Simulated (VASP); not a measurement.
# NbAs (I4_1md) in VASP: further runs

NbAs is run at these levels: LDA; tasks: single point.

All numbers are computed with VASP 6.6.1; they aren't measurements. Logs are shortened: lines on timing, memory, paths and dates and some standing lists are left out, and cuts for length are marked.

### 1 The cell of the first run

Symmetry: I4_1md, No. 109, tetragonal system. Conventional cell: a = 3.452 Å, b = 3.452 Å, c = 11.797 Å, α = 90.00°, β = 90.00°, γ = 90.00°. Nb (site symmetry 2mm) has 6 As at 2.61 to 2.63 Å and 8 Nb at 3.42 to 3.45 Å within 3.5 Å. As (site symmetry 2mm) has 6 Nb at 2.61 to 2.63 Å and 8 As at 3.42 to 3.45 Å within 3.5 Å.

### 2 Single point, LDA (zz strain of +1 %)

INCAR reads:

```
  PREC = Accurate
  ENCUT = 520
  EDIFF = 1E-6
  ISMEAR = -1
  SIGMA = 0.08
  LREAL = F
  LASPH = T
  NELM = 80
  ALGO = Normal
  ISIF = 2
  LWAVE = F
  LCHARG = F
  NBANDS = 26
```

KPOINTS reads:

```
regular mesh
0
Gamma
  15 15 15
```

POSCAR reads:

```
NbAs
1.0
   -1.7258500000      1.7258500000      5.8984000000
    1.7258500000     -1.7258500000      5.8984000000
    1.7258500000      1.7258500000     -5.8984000000
Nb As
2 2
Direct
    0.7500000000      0.7500000000      0.0000000000
    0.5000000000      0.0000000000      0.5000000000
    0.1660000000      0.1660000000      0.0000000000
    0.9160000000      0.4160000000      0.5000000000
```

Potentials or basis: VASP PAW LDA potentials, release 64 (Nb_sv, As).

Launch:

```bash
cat potpaw_LDA.64/Nb_sv/POTCAR potpaw_LDA.64/As/POTCAR > POTCAR
mpirun -np 1 vasp_std > vasp.out
```

OUTCAR:

```text
PREC = Accurate
   ENCUT = 520
   EDIFF = 1E-6
   ISMEAR = -1
   LREAL = F
   LASPH = T
   NELM = 80
   ISIF = 2

 ion  position               nearest neighbor table
   1  0.750  0.750  0.000-   4 2.61   4 2.61   3 2.63   3 2.63   3 2.63   3 2.63
   2  0.500  0.000  0.500-   3 2.61   3 2.61   4 2.63   4 2.63   4 2.63   4 2.63
   3  0.166  0.166  0.000-   2 2.61   2 2.61   1 2.63   1 2.63   1 2.63   1 2.63
   4  0.916  0.416  0.500-   1 2.61   1 2.61   2 2.63   2 2.63   2 2.63   2 2.63

  LATTYP: Found a body centered tetragonal cell.
 ALAT       =     3.4517000000
 C/A-ratio  =     3.4176782455

  Lattice vectors:

 A1 = (  -1.7258500000,   1.7258500000,   5.8984000000)
 A2 = (   1.7258500000,  -1.7258500000,   5.8984000000)
 A3 = (   1.7258500000,   1.7258500000,  -5.8984000000)

Analysis of symmetry for initial positions (statically):
=====================================================================
 Subroutine PRICEL returns:
 Original cell was already a primitive cell.

 Routine SETGRP: Setting up the symmetry group for a
 body centered tetragonal supercell.

 Subroutine GETGRP returns: Found  8 space group operations
 (whereof  4 operations were pure point group operations)
 out of a pool of 16 trial point group operations.

The static configuration has the point symmetry C_2v.
 The point group associated with its full space group is C_4v.

Analysis of symmetry for dynamics (positions and initial velocities):
=====================================================================
 Subroutine PRICEL returns:
 Original cell was already a primitive cell.

 Routine SETGRP: Setting up the symmetry group for a
 body centered tetragonal supercell.

 Subroutine GETGRP returns: Found  8 space group operations
 (whereof  4 operations were pure point group operations)
 out of a pool of 16 trial point group operations.

The dynamic configuration has the point symmetry C_2v.
 The point group associated with its full space group is C_4v.

 Subroutine INISYM returns: Found  8 space group operations
 (whereof  4 operations are pure point group operations),
 and found     1 'primitive' translations

----------------------------------------------------------------------------------------

                                     Primitive cell

  volume of cell :      70.2749

  direct lattice vectors                    reciprocal lattice vectors
    -1.725850000  1.725850000  5.898400000     0.000000000  0.289712316  0.084768751
     1.725850000 -1.725850000  5.898400000     0.289712316  0.000000000  0.084768751
     1.725850000  1.725850000 -5.898400000     0.289712316  0.289712316  0.000000000

  length of vectors
     6.383434734  6.383434734  6.383434734     0.301859184  0.301859184  0.409715086

  position of ions in fractional coordinates (direct lattice)
     0.750000000  0.750000000  0.000000000
     0.500000000  0.000000000  0.500000000
     0.166000000  0.166000000  0.000000000
     0.916000000  0.416000000  0.500000000

  ion indices of the primitive-cell ions
   primitive index   ion index
                 1           1
                 2           2
                 3           3
                 4           4

----------------------------------------------------------------------------------------

 KPOINTS: regular mesh

Automatic generation of k-mesh.
 Grid dimensions read from file:
 generate k-points for:   15   15   15

 Generating k-lattice:

  Cartesian coordinates                     Fractional coordinates (reciprocal lattice)
     0.000000000  0.019314154  0.005651250     0.066666667 -0.000000000  0.000000000
     0.019314154  0.000000000  0.005651250    -0.000000000  0.066666667  0.000000000
     0.019314154  0.019314154  0.000000000     0.000000000  0.000000000  0.066666667

  Length of vectors
     0.020123946  0.020123946  0.027314339

  Shift w.r.t. Gamma in fractional coordinates (k-lattice)
     0.000000000  0.000000000  0.000000000

 Subroutine IBZKPT returns following result:
 ===========================================

 Found    288 irreducible k-points:

 Following reciprocal coordinates:
            Coordinates               Weight
  0.000000  0.000000  0.000000      1.000000
  0.066667  0.000000  0.000000      8.000000
  0.133333  0.000000  0.000000      8.000000
  0.200000 -0.000000  0.000000      8.000000
  0.266667  0.000000  0.000000      8.000000
  0.333333 -0.000000  0.000000      8.000000
[... 16 lines left out ...]
  0.133333  0.133333  0.000000      8.000000
  0.200000  0.133333  0.000000     16.000000
 [... further k-points ...]
   k-points           NKPTS =    288   k-points in BZ     NKDIM =    288   number of bands    NBANDS=     26
   number of dos      NEDOS =    301   number of ions     NIONS =      4
   total plane-waves  NPLWV = 110592
   dimension x,y,z NGX =    48 NGY =   48 NGZ =   48
   dimension x,y,z NGXF=    96 NGYF=   96 NGZF=   96
   ions per type =               2   2
   NGX,Y,Z   is equivalent  to a cutoff of  12.50, 12.50, 12.50 a.u.
   NGXF,Y,Z  is equivalent  to a cutoff of  25.00, 25.00, 25.00 a.u.
 SYSTEM =  unknown system
   PREC   = accura    normal or accurate (medium, high low for compatibility)
   ISTART =      0    job   : 0-new  1-cont  2-samecut
   ICHARG =      2    charge: 1-file 2-atom 10-const
   ISPIN  =      1    spin polarized calculation?
   LNONCOLLINEAR =      F non collinear calculations
   LSORBIT =      F    spin-orbit coupling
   LASPH  =      T    aspherical Exc in radial PAW
   ENCUT  =  520.0 eV  38.22 Ry    6.18 a.u.  11.87 11.87 11.87*2*pi/ulx,y,z
   NELM   =     80;   NELMIN=  2; NELMDL= -5     # of ELM steps
   EDIFF  = 0.1E-05   stopping-criterion for ELM
   LREAL  =      F    real-space projection
   EDIFFG = 0.1E-04   stopping-criterion for IOM
   NSW    =      0    number of steps for IOM
   IBRION =     -1    ionic relax: 0-MD 1-quasi-New 2-CG
   NFREE  =      0    steps in history (QN), initial steepest desc. (CG)
   ISIF   =      2    stress and relaxation
   ISYM   =      2    0-nonsym 1-usesym 2-fastsym
   POTIM  = 0.5000    time-step for ionic-motion
   TEBEG  =    0.0;   TEEND  =   0.0 temperature during run
   PSTRESS=    0.0 pullay stress
   NELECT =      36.0000    total number of electrons
   NUPDOWN=      -1.0000    fix difference up-down
   EMIN   =  10.00;   EMAX   =-10.00  energy-range for DOS
   EFERMI =   0.00;   METHOD = LEGACY
   ISMEAR =    -1;   SIGMA  =   0.08  broadening in eV -4-tet -1-fermi 0-gaus
   EFERMI_NEDOS =   21; number of points for ismear=-14 and -15
   IALGO  =     38    algorithm
   IMIX   =      4    mixing-type and parameters
     AMIX     =   0.40;   BMIX     =  1.00
     AMIX_MAG =   1.60;   BMIX_MAG =  1.00
  volume/ion in A,a.u.               =      17.57       118.56
  Fermi-wavevector in a.u.,A,eV,Ry     =   1.309912  2.475375 23.345833  1.715870
  Thomas-Fermi vector in A             =   2.440479
   LORBIT       =      0    0 simple, 1 ext, 2 COOP (PROOUT), +10 PAW based schemes
   GGA     = CA    functional components
   LHFCALC =     F    Hartree Fock is set to
   AEXX    =    0.0000 exact exchange contribution
   IVDW    =     0    specifies the selected vdW correction
   LEPSILON=     F    determine dielectric tensor
   LRPA    =     F    only Hartree local field effects (RPA)
 non-spin polarized calculation
  energy-cutoff  :      520.00
  volume of cell :       70.27
 maximum number of plane-waves:      1914
   NGX = 23   NGY = 23   NGZ = 23

 number of electron      36.0000000 magnetization

 Free energy of the ion-electron system (eV)
  ---------------------------------------------------
  ext. energy  EPLUGINS =         0.00000000
  ---------------------------------------------------
  free energy    TOTEN  =       -36.32033218 eV

  energy without entropy =      -36.30498443  energy(sigma->0) =      -36.31265830

 E-fermi :   9.4206     XC(G=0): -11.9682

 val. band max:        9.4000542348   @ k =  -0.0667  -0.4667   0.0667
 cond. band min:       9.4355812119   @ k =  -0.3333   0.4667   0.3333
 fundamental gap:      0.0355269771
 Fermi energy:         9.4205553700

 k-point     1 :       0.0000    0.0000    0.0000
  band No.  band energies     occupation
      1     -45.3934      2.00000
      2     -45.3668      2.00000
      3     -21.7709      2.00000
      4     -21.6623      2.00000
      5     -21.6623      2.00000
      6     -21.5066      2.00000
[... 18 lines left out ...]
     25      13.3525      0.00000
     26      13.3560      0.00000

 k-point     2 :       0.0667    0.0000    0.0000
  band No.  band energies     occupation
      1     -45.3927      2.00000
      2     -45.3665      2.00000
      3     -21.7678      2.00000
      4     -21.6712      2.00000
      5     -21.6614      2.00000
      6     -21.5159      2.00000
[... 18 lines left out ...]
     25      13.3526      0.00000
     26      13.5427      0.00000

 k-point     3 :       0.1333    0.0000    0.0000
  band No.  band energies     occupation
      1     -45.3905      2.00000
      2     -45.3657      2.00000
      3     -21.7603      2.00000
      4     -21.6951      2.00000
      5     -21.6591      2.00000
      6     -21.5403      2.00000
[... 18 lines left out ...]
     25      13.5264      0.00000
     26      14.0194      0.00000

 k-point     4 :       0.2000   -0.0000    0.0000
  band No.  band energies     occupation
      1     -45.3873      2.00000
      2     -45.3645      2.00000
      3     -21.7607      2.00000
      4     -21.7182      2.00000
      5     -21.6556      2.00000
      6     -21.5742      2.00000
[... 18 lines left out ...]
     25      13.7161      0.00000
     26      14.5974      0.00000
[... 496 lines left out ...]
      1     -45.3921      2.00000
      2     -45.3661      2.00000
      3     -21.7663      2.00000
      4     -21.6715      2.00000
      5     -21.6690      2.00000
      6     -21.5165      2.00000
[... 18 lines left out ...]
     25      13.2166      0.00000
     26      13.6416      0.00000

 k-point    23 :       0.1333    0.1333    0.0000
  band No.  band energies     occupation
      1     -45.3872      2.00000
      2     -45.3651      2.00000
      3     -21.7459      2.00000
      4     -21.6981      2.00000
      5     -21.6850      2.00000
      6     -21.5408      2.00000
[... 18 lines left out ...]
     25      13.3061      0.00000
     26      13.9555      0.00000

 k-point    24 :       0.2000    0.1333    0.0000
  band No.  band energies     occupation
      1     -45.3838      2.00000
      2     -45.3641      2.00000
      3     -21.7504      2.00000
      4     -21.7140      2.00000
      5     -21.6830      2.00000
      6     -21.5698      2.00000
[... 18 lines left out ...]
     25      13.6211      0.00000
     26      14.2324      0.00000

 [... further k-points ...]

------------------------ aborting loop because EDIFF is reached ----------------------------------------

  FORCE on cell =-STRESS in cart. coord.  units (eV):
  Direction    XX          YY          ZZ          XY          YZ          ZX
  --------------------------------------------------------------------------------------
  -------------------------------------------------------------------------------------
  Total       -2.9327841     -2.9327841     -2.9324727      0.0000000      0.0000000      0.0000000
  in kB      -66.8636947    -66.8636947    -66.8565952      0.0000000      0.0000000      0.0000000
  external PRESSURE =     -66.8613282 kB  Pullay stress =       0.0000000 kB

 VOLUME and BASIS-vectors are now :
 -----------------------------------------------------------------------------
  energy-cutoff  :      520.00
  volume of cell :       70.27
      direct lattice vectors                 reciprocal lattice vectors
    -1.725850000  1.725850000  5.898400000     0.000000000  0.289712316  0.084768751
     1.725850000 -1.725850000  5.898400000     0.289712316  0.000000000  0.084768751
     1.725850000  1.725850000 -5.898400000     0.289712316  0.289712316  0.000000000

 POSITION                                       TOTAL-FORCE (eV/Angst)
 -----------------------------------------------------------------------------------
      0.00000      0.00000      8.84760        -0.000000      0.000000     -0.206576
      0.00000      1.72585      0.00000         0.000000     -0.000000     -0.206576
      0.00000      0.00000      1.95827         0.000000      0.000000      0.206576
      0.00000      1.72585      4.90747        -0.000000     -0.000000      0.206576
 -----------------------------------------------------------------------------------
    total drift:                               -0.000000     -0.000000      0.001056

  FREE ENERGIE OF THE ION-ELECTRON SYSTEM (eV)
  ---------------------------------------------------
  free  energy   TOTEN  =       -36.3203321792 eV

  energy  without entropy=      -36.3049844279  energy(sigma->0) =      -36.31265830
```

It took 31 min on 1 thread of AMD EPYC 9755, shared host; peak memory 0.57 GiB.

Results:

```
Free energy            : -36.3203 eV
Pressure               : -6.7 GPa
Largest force          : 0.207 eV/Å
Band gap on the k mesh : zero (bands 18 and 19 overlap by 0.05 eV)
```

Forces in eV/Å, atoms in the order of the input:
```
Nb   0.000  0.000 -0.207
Nb   0.000  0.000 -0.207
As   0.000  0.000  0.207
As   0.000  0.000  0.207
```

Caveat: the cell differs from its parent crystal (zz strain of +1 %); the cell stands under tension.

### 3 Single point, LDA (zz strain of +2 %)

INCAR reads:

```
ALGO = Normal
EDIFF = 1E-7
ENCUT = 520
ISIF = 2
ISMEAR = -1
LASPH = True
LCHARG = False
LREAL = False
LWAVE = False
NBANDS = 26
NELM = 100
PREC = Accurate
SIGMA = 0.08
```

KPOINTS reads:

```
k-points
0
Gamma
  15 15 15
```

POSCAR reads:

```
NbAs
1.0
   -1.7258500000      1.7258500000      5.9568000000
    1.7258500000     -1.7258500000      5.9568000000
    1.7258500000      1.7258500000     -5.9568000000
Nb As
2 2
Direct
    0.7500000000      0.7500000000      0.0000000000
    0.5000000000      0.0000000000      0.5000000000
    0.1660000000      0.1660000000      0.0000000000
    0.9160000000      0.4160000000      0.5000000000
```

Potentials or basis: VASP PAW LDA potentials, release 64 (Nb_sv, As).

Launch:

```bash
cat potpaw_LDA.64/Nb_sv/POTCAR potpaw_LDA.64/As/POTCAR > POTCAR
mpirun -np 1 vasp_std > vasp.out
```

Run time: 32 min. Hardware: 1 thread of AMD EPYC 9755, shared host; peak memory 0.56 GiB.

Results (log left out):

- Free energy: -36.2867 eV
- Pressure: -8.1 GPa
- Largest force: 0.144 eV/Å
- Band gap on the k mesh: zero (bands 18 and 19 overlap by 0.09 eV)

Forces on the atoms (eV/Å):
```
Nb   0.000  0.000 -0.144
Nb   0.000  0.000 -0.144
As   0.000  0.000  0.144
As   0.000  0.000  0.144
```

Stress tensor (GPa, compression positive):
```
-7.61  0.00  0.00
 0.00 -7.61  0.00
 0.00  0.00 -8.94
```

Levels at points of the mesh, in eV from the Fermi level:
```
           k point  band 14  band 15  band 16  band 17  band 18  band 19  band 20  band 21  band 22  band 23
(0.00, 0.00, 0.00)    -2.13    -2.00    -1.72    -1.32    -1.32     0.79     1.29     2.30     3.01     3.01
```

Caveat: the cell differs from its parent crystal (zz strain of +2 %); the cell stands under tension.

The gap in the log of VASP goes by the Fermi energy; the results here count the filled bands.